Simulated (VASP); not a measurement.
Input of a VASP 6.6.1 run:

File INCAR:

```
PREC = Accurate
ENCUT = 520
EDIFF = 1E-7
ISMEAR = 0
SIGMA = 0.1
LREAL = F
LASPH = T
NELM = 60
ALGO = Fast
ISIF = 2
LWAVE = F
LCHARG = F
GGA = PE
NBANDS = 55
```

KPOINTS

```
Automatic mesh
0
Gamma
  6 6 2
```

POSCAR

```
BW3
1.0
    2.8970601500      0.0000000000      0.0000000000
   -1.4485300700      2.5089276900      0.0000000000
    0.0000000000      0.0000000000     13.9393136300
B W
2 6
Direct
    0.0000000000      0.0000000000      0.0000000000
    0.0000000000      0.0000000000      0.5000000000
    0.3333333300      0.6666666700      0.0888872600
    0.6666666700      0.3333333300      0.5888872600
    0.3333333300      0.6666666700      0.4111127400
    0.6666666700      0.3333333300      0.9111127400
    0.3333333300      0.6666666700      0.7500000000
    0.6666666700      0.3333333300      0.2500000000
```

Potentials or basis: VASP PAW PBE potentials, release 64 (B, W_sv).

The run is started by

```sh
$ cat potpaw_PBE.64/B/POTCAR potpaw_PBE.64/W_sv/POTCAR > POTCAR
$ mpirun -np 1 vasp_std > vasp.out
```

Task: What does it give for the band gap on the k mesh?

Result: Zero (bands 45 and 46 overlap by 1.30 eV).

Task: What does it give for the largest force?

Result: 0.992 eV/Å.

Task: What does it give for the pressure?

Result: 36.3 GPa.

Stress tensor (GPa, compression positive):
```
38.21  0.00  0.00
 0.00 38.21  0.00
 0.00  0.00 32.37
```

Caveat: the k points lie up to 0.42 Å⁻¹ apart, too coarse for converged energies and pressures of a metal; spin-orbit coupling is left out, which moves the levels of the heavy elements.

The PBE single point behind this (8 atoms in its input) took 2.3 min of wall time on one MPI rank of Intel Xeon 8481C. The host was shared, so the time is rough.
